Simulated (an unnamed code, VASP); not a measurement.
Ir in VASP and in the unnamed code

INCAR

```
PREC = Accurate
ENCUT = 520
EDIFF = 1E-6
ISMEAR = -1
SIGMA = 0.1
LREAL = False
LASPH = True
NELM = 80
ALGO = Normal
ISIF = 2
LWAVE = False
LCHARG = True
GGA = CA
LELF = True
LVHAR = True
NBANDS = 16
```

File KPOINTS:

```
regular mesh
0
Gamma
  11 11 11
```

The input POSCAR:

```
Ir
1.0
    0.0000000000      2.8439925633      2.8439925633
    2.8439925633      0.0000000000      2.8439925633
    2.8439925633      2.8439925633      0.0000000000
Ir
2
Direct
    0.1250000000      0.1250000000      0.1250000000
    0.8750000000      0.8750000000      0.8750000000
```

Input for the unnamed code:

```yaml
crystal:
  lattice:
    - [0.0, 2.8439925633, 2.8439925633]
    - [2.8439925633, 0.0, 2.8439925633]
    - [2.8439925633, 2.8439925633, 0.0]
  atoms:
    - { symbol: Ir, position: [0.125, 0.125, 0.125] }
    - { symbol: Ir, position: [0.875, 0.875, 0.875] }
hamiltonian:
  xc: lda
  pseudopotentials:
    kind: paw
    paw:
      Ir: "pseudopotentials/Ir.paw"
basis:
  ecutwfc: 420
  fft_grid_basis: typed
kpoints:
  mp_grid: { grid: [11, 11, 11], shift: [0, 0, 0] }
magnetization:
  spin_polarized: false
scf:
  occupations: { method: fermi_dirac, width: 0.1 }
  lower_state_search: "off"
output:
  stress: true
```

Alike in both runs: task single point; functional LDA; k mesh 11 × 11 × 11; occupations fermi-dirac, width 0.1 eV; no spin polarisation.

|  | VASP | unnamed code |
| --- | --- | --- |
| version | VASP 6.6.1 | unnamed code |
| potentials or method | VASP PAW LDA potentials, release 64 (Ir), cutoff 520 eV | plane waves (420 eV) with PAW, scalar-relativistic |
| valence electrons in the cell | 18 | 34 |

The unnamed code gave:

- pressure (GPa): -18.6

Problem. What did VASP give for the same quantities?

Solution. Pressure (GPa): -18.1.

LDA's correlation is that of Perdew and Zunger in VASP and of Perdew and Wang (1992) in the unnamed code. VASP's potentials hold 18 valence electrons a cell and the unnamed code's 34, so a difference there can come from the potentials and not from the codes.

Spin-orbit coupling is off throughout.
